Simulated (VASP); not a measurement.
# LiCl (Fm-3m) in VASP: notebook, part 2 of 2

VASP 6.6.1. Earlier steps stand in the parts before.

## (3) Vibrations by perturbation theory, LDA (15.06 Å³/atom)

This run uses another cell than the first one, of 15.06 Å³/atom.

Contents of INCAR:

```
  PREC = Accurate
  ENCUT = 750
  EDIFF = 1E-8
  ISMEAR = 0
  SIGMA = 0.01
  LREAL = False
  LASPH = True
  NELM = 120
  ALGO = Normal
  ISIF = 2
  LWAVE = False
  LCHARG = True
  NBANDS = 12
  IBRION = 8
  NSW = 1
  GGA_COMPAT = False
```

Contents of KPOINTS:

```
Automatic mesh
0
Gamma
  8 8 8
```

Contents of POSCAR:

```
LiCl
1.0
    0.0000000000      2.4695902290      2.4695902290
    2.4695902290      0.0000000000      2.4695902290
    2.4695902290      2.4695902290      0.0000000000
Li Cl
1 1
Direct
    0.0000000000      0.0000000000      0.0000000000
    0.5000000000      0.5000000000      0.5000000000
```

Potentials or basis: VASP PAW LDA potentials, release 64 (Li_sv, Cl).

On the command line:

```console
$ cat potpaw_LDA.64/Li_sv/POTCAR potpaw_LDA.64/Cl/POTCAR > POTCAR
$ mpirun -np 1 vasp_std > vasp.out
```

OUTCAR:

```text
PREC = Accurate
   ENCUT = 750
   EDIFF = 1E-8
   ISMEAR = 0
   LREAL = False
   LASPH = True
   NELM = 120
   ISIF = 2
   IBRION = 8
   NSW = 1

 ion  position               nearest neighbor table
   1  0.000  0.000  0.000-   2 2.47   2 2.47   2 2.47   2 2.47   2 2.47   2 2.47
   2  0.500  0.500  0.500-   1 2.47   1 2.47   1 2.47   1 2.47   1 2.47   1 2.47

  LATTYP: Found a face centered cubic cell.
 ALAT       =     4.9391804580

  Lattice vectors:

 A1 = (   0.0000000000,   2.4695902290,   2.4695902290)
 A2 = (   2.4695902290,   0.0000000000,   2.4695902290)
 A3 = (   2.4695902290,   2.4695902290,   0.0000000000)

Analysis of symmetry for initial positions (statically):
=====================================================================
 Subroutine PRICEL returns:
 Original cell was already a primitive cell.

 Routine SETGRP: Setting up the symmetry group for a
 face centered cubic supercell.

 Subroutine GETGRP returns: Found 48 space group operations
 (whereof 48 operations were pure point group operations)
 out of a pool of 48 trial point group operations.

The static configuration has the point symmetry O_h .

Analysis of symmetry for dynamics (positions and initial velocities):
=====================================================================
 Subroutine PRICEL returns:
 Original cell was already a primitive cell.

 Routine SETGRP: Setting up the symmetry group for a
 face centered cubic supercell.

 Subroutine GETGRP returns: Found 48 space group operations
 (whereof 48 operations were pure point group operations)
 out of a pool of 48 trial point group operations.

The dynamic configuration has the point symmetry O_h .

 Subroutine INISYM returns: Found 48 space group operations
 (whereof 48 operations are pure point group operations),
 and found     1 'primitive' translations

----------------------------------------------------------------------------------------

                                     Primitive cell

  volume of cell :      30.1234

  direct lattice vectors                    reciprocal lattice vectors
     0.000000000  2.469590229  2.469590229    -0.202462738  0.202462738  0.202462738
     2.469590229  0.000000000  2.469590229     0.202462738 -0.202462738  0.202462738
     2.469590229  2.469590229  0.000000000     0.202462738  0.202462738 -0.202462738

  length of vectors
     3.492527995  3.492527995  3.492527995     0.350675749  0.350675749  0.350675749

  position of ions in fractional coordinates (direct lattice)
     0.000000000  0.000000000  0.000000000
     0.500000000  0.500000000  0.500000000

  ion indices of the primitive-cell ions
   primitive index   ion index
                 1           1
[... 138 lines left out ...]
      7      13.2034      0.00000
      8      13.2034      0.00000
      9      13.2034      0.00000
     10      16.1458      0.00000
     11      16.2017      0.00000
     12      16.2176      0.00000
[... 331 lines left out ...]
 k-point    24 :      -0.3750    0.2500    0.1250
  band No.  band energies     occupation
      1     -40.9293      2.00000
      2     -11.4695      2.00000
      3      -1.7151      2.00000
      4      -0.2583      2.00000
      5       0.6580      2.00000
      6       9.5165      0.00000
      7      10.6088      0.00000
      8      11.9027      0.00000
      9      13.6299      0.00000
     10      17.2318      0.00000
     11      18.0130      0.00000
     12      20.2052      0.00000

 [... further k-points ...]

------------------------ aborting loop because EDIFF is reached ----------------------------------------

  FORCE on cell =-STRESS in cart. coord.  units (eV):
  Direction    XX          YY          ZZ          XY          YZ          ZX
  --------------------------------------------------------------------------------------
  -------------------------------------------------------------------------------------
  Total        0.1072480      0.1072480      0.1072480     -0.0000000     -0.0000000      0.0000000
  in kB        5.7042047      5.7042047      5.7042047     -0.0000000     -0.0000000      0.0000000
  external PRESSURE =       5.7042047 kB  Pullay stress =       0.0000000 kB

 VOLUME and BASIS-vectors are now :
 -----------------------------------------------------------------------------
  energy-cutoff  :      750.00
  volume of cell :       30.12
      direct lattice vectors                 reciprocal lattice vectors
     0.000000000  2.469590229  2.469590229    -0.202462738  0.202462738  0.202462738
     2.469590229  0.000000000  2.469590229     0.202462738 -0.202462738  0.202462738
     2.469590229  2.469590229  0.000000000     0.202462738  0.202462738 -0.202462738

 POSITION                                       TOTAL-FORCE (eV/Angst)
 -----------------------------------------------------------------------------------
      0.00000      0.00000      0.00000        -0.000000     -0.000000      0.000000
      2.46959      2.46959      2.46959         0.000000      0.000000     -0.000000
 -----------------------------------------------------------------------------------
    total drift:                               -0.000000     -0.000000      0.000000

  FREE ENERGIE OF THE ION-ELECTRON SYSTEM (eV)
  ---------------------------------------------------
  free  energy   TOTEN  =        -8.0935624847 eV

  energy  without entropy=       -8.0935624847  energy(sigma->0) =       -8.09356248

[... ionic steps 2 to 3 ...]

--------------------------------------- Ionic step        4  -------------------------------------------

------------------------ aborting loop because EDIFF is reached ----------------------------------------

[... ionic steps 5 to 6 ...]

--------------------------------------- Ionic step        7  -------------------------------------------

 Free energy of the ion-electron system (eV)
  ---------------------------------------------------
  ---------------------------------------------------
  free energy    TOTEN  =        -0.18341967 eV

  energy without entropy =       -0.18341967

------------------------ aborting loop because EDIFF is reached ----------------------------------------

 INTERNAL STRAIN TENSOR  FOR ION    2  DIRECTION 1   (eV/Angst):
 -----------------------------------------------------------------------------
     0.00203 -0.00000 -0.00000
     0.00000  0.01070  0.00000
     0.00000  0.00000  0.01070

 INTERNAL STRAIN TENSOR FOR ION    2 for displacements in x,y,z  (eV/Angst):
          X           Y           Z          XY          YZ          ZX
  --------------------------------------------------------------------------------
  x     0.00000     0.00000     0.00000     0.00000     0.00000     0.00000
  y     0.00000     0.00000     0.00000     0.00000     0.00000     0.00000
  z     0.00000     0.00000     0.00000     0.00000     0.00000     0.00000

 SECOND DERIVATIVES (NOT SYMMETRIZED)
 ------------------------------------
               1X          1Y          1Z          2X          2Y          2Z
  1X    -1.221319    0.000000    0.000000    1.221319    0.000000    0.000000
  1Y     0.000000   -1.221319    0.000000    0.000000    1.221319    0.000000
  1Z     0.000000    0.000000   -1.221319    0.000000    0.000000    1.221319
  2X     1.233680    0.000000    0.000000   -1.233680    0.000000    0.000000
  2Y     0.000000    1.233680    0.000000    0.000000   -1.233680    0.000000
  2Z     0.000000    0.000000    1.233680    0.000000    0.000000   -1.233680

 Eigenvectors and eigenvalues of the dynamical matrix
 ----------------------------------------------------

   1 f  =    7.147404 THz    44.908466 2PiTHz  238.411747 cm-1    29.559276 meV
             X         Y         Z           dx          dy          dz
      0.000000  0.000000  0.000000    -0.000000    0.912973    0.000000
      2.469590  2.469590  2.469590    -0.000000   -0.408020    0.000000
[... 21 lines left out ...]
   6 f/i=    0.013406 THz     0.084233 2PiTHz    0.447177 cm-1     0.055443 meV
             X         Y         Z           dx          dy          dz
      0.000000  0.000000  0.000000    -0.172318   -0.079942    0.361103
      2.469590  2.469590  2.469590    -0.385575   -0.178877    0.807995

--------------------------------------------------------------------------------------------------------

 ELASTIC MODULI CONTR FROM IONIC RELAXATION (kBar)
 Direction    XX          YY          ZZ          XY          YZ          ZX
 --------------------------------------------------------------------------------
 XX           0.0000      0.0000      0.0000      0.0000      0.0000      0.0000
 YY           0.0000      0.0000      0.0000      0.0000      0.0000      0.0000
 ZZ           0.0000      0.0000      0.0000      0.0000      0.0000      0.0000
 XY           0.0000      0.0000      0.0000      0.0000      0.0000      0.0000
 YZ           0.0000      0.0000      0.0000      0.0000      0.0000      0.0000
 ZX           0.0000      0.0000      0.0000      0.0000      0.0000      0.0000
 --------------------------------------------------------------------------------
```

OSZICAR:

```text
N       E                     dE             d eps       ncg     rms          rms(c)
DAV:   1     0.470423169866E+02    0.47042E+02   -0.49863E+03   696   0.982E+02
DAV:   2    -0.518667484912E+01   -0.52229E+02   -0.49420E+02   892   0.165E+02
DAV:   3    -0.809428492300E+01   -0.29076E+01   -0.28969E+01   924   0.392E+01
[... 62 lines left out ...]
RMM:  13    -0.183419670641E+00   -0.30945E-08    0.66586E-07  3247   0.720E-05    0.385E-06
RMM:  14    -0.183419666717E+00    0.39234E-08    0.49143E-07  2925   0.658E-05    0.158E-06
RMM:  15    -0.183419668570E+00   -0.18527E-08    0.45743E-07  2637   0.634E-05    0.866E-07
RMM:  16    -0.183419667527E+00    0.10432E-08    0.43093E-07  2283   0.623E-05    0.436E-07
RMM:  17    -0.183419667219E+00    0.30749E-09    0.41263E-07  2122   0.620E-05    0.258E-07
RMM:  18    -0.183419666768E+00    0.45162E-09    0.40353E-07  1959   0.618E-05    0.147E-08
 Linear response finished
```

Run time: 3.8 min. Hardware: 1 thread of Intel Xeon (Emerald Rapids), shared host; peak memory 0.23 GiB.

Results:

* Highest phonon frequency at Γ, LO-TO splitting left out: 238 cm⁻¹

Phonon frequencies in cm⁻¹ (negative: imaginary):
```csv
q point,frequencies
"(0.000, 0.000, 0.000)",0 0 0 238 238 238
```
